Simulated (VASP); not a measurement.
A run of VASP 6.6.1 is set up as follows.

The input INCAR:

```
  PREC = Accurate
  ENCUT = 520
  EDIFF = 1E-6
  ISMEAR = 0
  SIGMA = 0.03
  LREAL = False
  LASPH = True
  NELM = 120
  ALGO = Normal
  ISIF = 2
  LWAVE = False
  LCHARG = True
  LDIPOL = True
  IDIPOL = 3
  DIPOL = 0.5 0.5 0.294
  GGA = PS
  IVDW = 13
  LELF = True
  LVHAR = True
  LVACPOTAV = True
  NBANDS = 11
  GGA_COMPAT = False
  NELMDL = -8
```

File KPOINTS:

```
Automatic mesh
0
Gamma
  18 18 1
```

Contents of POSCAR:

```
C
1.0
    2.4568680618      0.0000000000      0.0000000000
   -1.2284340309      2.1277101553      0.0000000000
    0.0000000000      0.0000000000     23.8000000000
C
2
Direct
    0.3333333333      0.6666666667      0.2941176471
    0.6666666667      0.3333333333      0.2941176471
```

Potentials or basis: VASP PAW PBE potentials, release 64 (C).

Launch:

```bash
$ cat potpaw_PBE.64/C/POTCAR > POTCAR
$ mpirun -np 1 vasp_std > vasp.out
```

(1) Predict the dispersion energy per atom.

(2) Estimate the band gap on the k mesh.

Results:

(1) -0.049 eV.

(2) zero (filled and empty bands touch).

Cost: the PBEsol+D4 single point behind this (2 atoms in its input) took 1.7 min (wall time) on one MPI rank of Intel Xeon 8481C. The host was shared, so the time is rough.
